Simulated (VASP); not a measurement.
# MnAs (P6_3/mmc) in VASP: relaxation of cell and atoms with PBE+U

Aim: the relaxation of cell and atoms of MnAs with PBE+U.

Everything below comes from runs of VASP 6.6.1. Logs are shortened: lines on timing, memory, paths and dates and some standing lists are left out, and cuts for length are marked.

**1. The cell of the first run**

The structure is hexagonal, space group P6_3/mmc (No. 194). Conventional cell: a = 3.717 Å, b = 3.717 Å, c = 5.704 Å, α = 90.00°, β = 90.00°, γ = 120.00°. Mn (site symmetry -3m) has 6 As at 2.58 Å and 2 Mn at 2.85 Å within 3.4 Å. Within 3.4 Å of As (site symmetry -6m2) lie 6 Mn at 2.58 Å.

**2. Relaxation of cell and atoms, PBE+U**

INCAR

```
ALGO = Normal
EDIFF = 1E-7
EDIFFG = -0.01
ENCUT = 500
GGA = PE
GGA_COMPAT = F
IBRION = 2
ISIF = 3
ISMEAR = 0
LASPH = T
LCHARG = F
LDAU = T
LDAUJ = 0 0
LDAUL = 2 -1
LDAUPRINT = 1
LDAUTYPE = 2
LDAUU = 4 0
LMAXMIX = 4
LREAL = F
LWAVE = F
NELM = 200
NELMIN = 4
NSW = 80
PREC = Accurate
SIGMA = 0.05
```

KPOINTS

```
k-points
0
Gamma
  14 14 8
```

POSCAR

```
MnAs
1.0
    3.7172000000      0.0000000000      0.0000000000
   -1.8586000000      3.2191896309      0.0000000000
    0.0000000000      0.0000000000      5.7044000000
Mn As
2 2
Direct
    0.0000000000      0.0000000000      0.0000000000
    0.0000000000      0.0000000000      0.5000000000
    0.3333333333      0.6666666667      0.2500000000
    0.6666666667      0.3333333333      0.7500000000
```

Potentials or basis: VASP PAW PBE potentials, release 64 (Mn_pv, As).

Launch:

```console
$ cat potpaw_PBE.64/Mn_pv/POTCAR potpaw_PBE.64/As/POTCAR > POTCAR
$ mpirun -np 1 vasp_std > vasp.out
```

OUTCAR:

```text
EDIFF = 1E-7
   EDIFFG = -0.01
   ENCUT = 500
   GGA = PE
   IBRION = 2
   ISIF = 3
   ISMEAR = 0
   LASPH = T
   LREAL = F
   NELM = 200
   NELMIN = 4
   NSW = 80
   PREC = Accurate

 ion  position               nearest neighbor table
   1  0.000  0.000  0.000-   3 2.58   4 2.58   3 2.58   4 2.58   4 2.58   3 2.58   2 2.85   2 2.85

   2  0.000  0.000  0.500-   3 2.58   4 2.58   3 2.58   4 2.58   4 2.58   3 2.58   1 2.85   1 2.85

   3  0.333  0.667  0.250-   1 2.58   2 2.58   1 2.58   2 2.58   1 2.58   2 2.58
   4  0.667  0.333  0.750-   1 2.58   2 2.58   1 2.58   2 2.58   1 2.58   2 2.58

  LATTYP: Found a hexagonal cell.
 ALAT       =     3.7172000000
 C/A-ratio  =     1.5345959324

  Lattice vectors:

 A1 = (   3.7172000000,   0.0000000000,   0.0000000000)
 A2 = (  -1.8586000000,   3.2191896309,   0.0000000000)
 A3 = (   0.0000000000,   0.0000000000,   5.7044000000)

Analysis of symmetry for initial positions (statically):
=====================================================================
 Subroutine PRICEL returns:
 Original cell was already a primitive cell.

 Routine SETGRP: Setting up the symmetry group for a
 hexagonal supercell.

 Subroutine GETGRP returns: Found 24 space group operations
 (whereof 12 operations were pure point group operations)
 out of a pool of 24 trial point group operations.

The static configuration has the point symmetry D_3d.
 The point group associated with its full space group is D_6h.

Analysis of symmetry for dynamics (positions and initial velocities):
=====================================================================
 Subroutine PRICEL returns:
 Original cell was already a primitive cell.

 Routine SETGRP: Setting up the symmetry group for a
 hexagonal supercell.

 Subroutine GETGRP returns: Found 24 space group operations
 (whereof 12 operations were pure point group operations)
 out of a pool of 24 trial point group operations.

The dynamic configuration has the point symmetry D_3d.
 The point group associated with its full space group is D_6h.
[... 448 lines left out ...]
  o =  0.4289  v = -0.7692  0.0000  0.0000  0.6391  0.0000  0.0000  0.0000  0.0000  0.0000  0.0000      0.0000  0.0000  0.0000  0.0000  0.0000  0.0000  0.0000  0.0000  0.0000  0.0000
  o =  0.7986  v =  0.0000  0.0000  0.0000  0.0000  0.0000  0.0000  0.7692 -0.0000  0.0000  0.6391      0.0000  0.0000  0.0000  0.0000  0.0000  0.0000  0.0000  0.0000  0.0000  0.0000
  o =  0.7986  v =  0.0000  0.7692 -0.0000  0.0000  0.6391  0.0000  0.0000  0.0000  0.0000  0.0000      0.0000  0.0000  0.0000  0.0000  0.0000  0.0000  0.0000  0.0000  0.0000  0.0000
  o =  0.7986  v =  0.6391  0.0000  0.0000  0.7692  0.0000  0.0000  0.0000  0.0000  0.0000  0.0000      0.0000  0.0000  0.0000  0.0000  0.0000  0.0000  0.0000  0.0000  0.0000  0.0000
  o =  0.7986  v =  0.0000  0.0000  0.0000  0.0000  0.0000  0.6391  0.0000  0.0000  0.7692  0.0000      0.0000  0.0000  0.0000  0.0000  0.0000  0.0000  0.0000  0.0000  0.0000  0.0000

atom =   2  type =  1  l = 2

 onsite density matrix

spin component  1

  0.5799 -0.0000  0.0000 -0.1817 -0.0000
 -0.0000  0.6476  0.0000 -0.0000 -0.1817
  0.0000  0.0000  0.2036  0.0000 -0.0000
 -0.1817 -0.0000  0.0000  0.6476 -0.0000
 -0.0000 -0.1817 -0.0000 -0.0000  0.5799

spin component  2

  0.5799 -0.0000  0.0000 -0.1817 -0.0000
 -0.0000  0.6476  0.0000 -0.0000 -0.1817
  0.0000  0.0000  0.2036  0.0000 -0.0000
 -0.1817 -0.0000  0.0000  0.6476 -0.0000
 -0.0000 -0.1817 -0.0000 -0.0000  0.5799

 occupancies and eigenvectors

  o =  0.2036  v =  0.0000 -0.0000 -1.0000  0.0000 -0.0000  0.0000  0.0000  0.0000  0.0000  0.0000      0.0000  0.0000  0.0000  0.0000  0.0000  0.0000  0.0000  0.0000  0.0000  0.0000
  o =  0.2036  v =  0.0000  0.0000  0.0000  0.0000  0.0000  0.0000 -0.0000 -1.0000  0.0000 -0.0000      0.0000  0.0000  0.0000  0.0000  0.0000  0.0000  0.0000  0.0000  0.0000  0.0000
  o =  0.4289  v =  0.0000 -0.6391  0.0000  0.0000 -0.7692  0.0000  0.0000  0.0000  0.0000  0.0000      0.0000  0.0000  0.0000  0.0000  0.0000  0.0000  0.0000  0.0000  0.0000  0.0000
  o =  0.4289  v =  0.0000  0.0000  0.0000  0.0000  0.0000  0.0000 -0.6391  0.0000  0.0000 -0.7692      0.0000  0.0000  0.0000  0.0000  0.0000  0.0000  0.0000  0.0000  0.0000  0.0000
  o =  0.4289  v =  0.0000  0.0000  0.0000  0.0000  0.0000 -0.7692  0.0000  0.0000 -0.6391 -0.0000      0.0000  0.0000  0.0000  0.0000  0.0000  0.0000  0.0000  0.0000  0.0000  0.0000
  o =  0.4289  v = -0.7692  0.0000  0.0000 -0.6391 -0.0000  0.0000  0.0000  0.0000  0.0000  0.0000      0.0000  0.0000  0.0000  0.0000  0.0000  0.0000  0.0000  0.0000  0.0000  0.0000
  o =  0.7986  v =  0.0000  0.0000  0.0000  0.0000  0.0000  0.0000 -0.7692 -0.0000  0.0000  0.6391      0.0000  0.0000  0.0000  0.0000  0.0000  0.0000  0.0000  0.0000  0.0000  0.0000
  o =  0.7986  v =  0.0000 -0.7692 -0.0000  0.0000  0.6391  0.0000  0.0000  0.0000  0.0000  0.0000      0.0000  0.0000  0.0000  0.0000  0.0000  0.0000  0.0000  0.0000  0.0000  0.0000
  o =  0.7986  v =  0.6391  0.0000  0.0000 -0.7692 -0.0000  0.0000  0.0000  0.0000  0.0000  0.0000      0.0000  0.0000  0.0000  0.0000  0.0000  0.0000  0.0000  0.0000  0.0000  0.0000
  o =  0.7986  v =  0.0000  0.0000  0.0000  0.0000  0.0000  0.6391  0.0000  0.0000 -0.7692 -0.0000      0.0000  0.0000  0.0000  0.0000  0.0000  0.0000  0.0000  0.0000  0.0000  0.0000

--------------------------------------- Ionic step        8  -------------------------------------------

 number of electron      36.0000001 magnetization

 Free energy of the ion-electron system (eV)
  ---------------------------------------------------
  ext. energy  EPLUGINS =         0.00000000
  ---------------------------------------------------
  free energy    TOTEN  =       -18.37968323 eV

  energy without entropy =      -18.37860682  energy(sigma->0) =      -18.37914503

 E-fermi :   8.2794     XC(G=0): -11.9581

 val. band max:        8.2780909080   @ k =   0.3571   0.2857   0.0000
 cond. band min:       8.2968702409   @ k =   0.2857   0.1429   0.0000
 fundamental gap:      0.0187793329
 Fermi energy:         8.2794022211

 k-point     1 :       0.0000    0.0000    0.0000
  band No.  band energies     occupation
      1     -40.1537      2.00000
      2     -40.0607      2.00000
      3     -39.2887      2.00000
      4     -39.2887      2.00000
      5     -39.2790      2.00000
      6     -39.2790      2.00000
[... 589 lines left out ...]
     21       9.4686      0.00000
     22       9.9580      0.00000

 [... further k-points ...]

------------------------ aborting loop because EDIFF is reached ----------------------------------------

  FORCE on cell =-STRESS in cart. coord.  units (eV):
  Direction    XX          YY          ZZ          XY          YZ          ZX
  --------------------------------------------------------------------------------------
  -------------------------------------------------------------------------------------
  Total        0.0167217      0.0167217     -0.0361723      0.0000000     -0.0000000      0.0000000
  in kB        0.4598204      0.4598204     -0.9946810      0.0000000     -0.0000000      0.0000000
  external PRESSURE =      -0.0250134 kB  Pullay stress =       0.0000000 kB
[... 19 lines left out ...]
  FREE ENERGIE OF THE ION-ELECTRON SYSTEM (eV)
  ---------------------------------------------------
  free  energy   TOTEN  =       -18.3796832293 eV

  energy  without entropy=      -18.3786068236  energy(sigma->0) =      -18.37914503

 reached required accuracy - stopping structural energy minimisation
```

OSZICAR:

```text
N       E                     dE             d eps       ncg     rms          rms(c)
DAV:   1     0.334944707679E+03    0.33494E+03   -0.20013E+04  5824   0.171E+03
[... 108 lines left out ...]
DAV:   4    -0.183796976397E+02    0.11968E-03   -0.16506E-03  5334   0.239E-01    0.377E-02
DAV:   5    -0.183796863936E+02    0.11246E-04   -0.39991E-05  6244   0.465E-02    0.280E-02
DAV:   6    -0.183796828070E+02    0.35866E-05   -0.40485E-05  5896   0.311E-02    0.697E-03
DAV:   7    -0.183796828291E+02   -0.22094E-07   -0.16968E-06  5610   0.118E-02    0.452E-03
DAV:   8    -0.183796831267E+02   -0.29760E-06   -0.80172E-07  6088   0.595E-03    0.167E-03
DAV:   9    -0.183796832518E+02   -0.12509E-06   -0.40969E-07  4210   0.403E-03    0.732E-04
DAV:  10    -0.183796832293E+02    0.22479E-07   -0.52830E-08  2664   0.151E-03
   8 F= -.18379683E+02 E0= -.18379145E+02  d E =-.285377E-03
```

It took 14 min on 1 thread of Intel Xeon 8259CL, shared host; peak memory 0.31 GiB.

What came out:

| Quantity | Value |
| --- | --- |
| Free energy | -18.3797 eV |
| Relaxed volume | 14.57 Å³/atom |
| Relaxed cell | a = 3.409 Å, b = 3.409 Å, c = 5.791 Å, α = 90.00°, β = 90.00°, γ = 120.00° |
| Space group after relaxing (to 0.1 Å) | P6_3/mmc (No. 194) |
| Energy gained by relaxing | 115.7 meV/atom |
| Ionic steps | 8 |
| Pressure after relaxing | 0.0 GPa |
| Band gap on the k mesh | zero (bands 18 and 19 overlap by 0.07 eV) |

Step by step:
| step | energy change (eV) | largest force (eV/Å) | pressure (GPa) | volume (Å³) |
| --- | --- | --- | --- | --- |
| 1 | 0.0000 | 0.0000 | -11.17 | 68.26 |
| 2 | -0.3415 | 0.0000 | 4.94 | 57.16 |
| 3 | -0.3660 | 0.0000 | 0.91 | 59.17 |
| 4 | -0.4374 | 0.0000 | 0.52 | 58.65 |
| 5 | -0.4627 | 0.0000 | 0.43 | 58.08 |
| 6 | -0.4626 | 0.0000 | 0.44 | 58.05 |
| 7 | -0.4627 | 0.0000 | -0.38 | 58.44 |
| 8 | -0.4629 | 0.0000 | 0.00 | 58.26 |

Final structure:
```
Mn As
1.0
     3.40858    0.00000    0.00000
    -1.70429    2.95191    0.00000
     0.00000    0.00000    5.79063
Mn As
2 2
Direct
  0.00000 0.00000 0.00000
  0.00000 0.00000 0.50000
  0.33333 0.66667 0.25000
  0.66667 0.33333 0.75000
```

Eigenvalues of the final occupation matrices:
| site | spin | trace | eigenvalues |
| --- | --- | --- | --- |
| site 1 d | 1 | 2.66 | 0.20 0.43 0.43 0.80 0.80 |
| site 1 d | 2 | 2.66 | 0.20 0.43 0.43 0.80 0.80 |
| site 2 d | 1 | 2.66 | 0.20 0.43 0.43 0.80 0.80 |
| site 2 d | 2 | 2.66 | 0.20 0.43 0.43 0.80 0.80 |

Caveat: the run has no spin polarisation; U without spin polarisation on a metal has little footing; the U is typed as a test and isn't derived for this compound. Spin polarisation is off, so any magnetic state and its effect on volume and gap are missing.
